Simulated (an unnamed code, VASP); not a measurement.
# KLaZrNbO6 in VASP and in the unnamed code

```xyz
10
Lattice="0.0000 4.1310 4.1310 4.1310 0.0000 4.1310 4.1310 4.1310 0.0000" Properties=species:S:1:pos:R:3 pbc="T T T"
K     2.0655    2.0655    2.0655
La    6.1965    6.1965    6.1965
Zr    4.1310    4.1310    4.1310
Nb    0.0000    0.0000    0.0000
O     2.0285    4.1310    4.1310
O     6.2335    4.1310    4.1310
O     4.1310    4.1310    6.2335
O     4.1310    4.1310    2.0285
O     4.1310    2.0285    4.1310
O     4.1310    6.2335    4.1310
```

Alike in both runs: task relaxation of cell and atoms; functional PBE; k mesh 6 × 6 × 6; occupations fermi-dirac, width 0.1 eV; no spin polarisation.

```csv
,VASP,unnamed code
version,VASP 6.6.1,unnamed code
potentials or method,"VASP PAW PBE potentials, release 64 (K_sv, La, Zr_sv, Nb_sv, O), cutoff 600 eV","plane waves, PAW"
valence electrons in the cell,81,81
```

VASP gave:

- gap on the k mesh at the Fermi level, each at its own relaxed structure (eV): none
- relaxed volume (Å³/atom): 13.83
- relaxed length of the cell vector where the two differ most in proportion (Å): 5.804

**Question.** Which values does the unnamed code return?

**Answer.** gap on the k mesh at the Fermi level, each at its own relaxed structure (eV): none; relaxed volume (Å³/atom): 13.84; relaxed length of the cell vector where the two differ most in proportion (Å): 5.807.

A gap of «none» marks a metal or a gap that the smearing closes.

Neither program's run includes spin-orbit coupling.
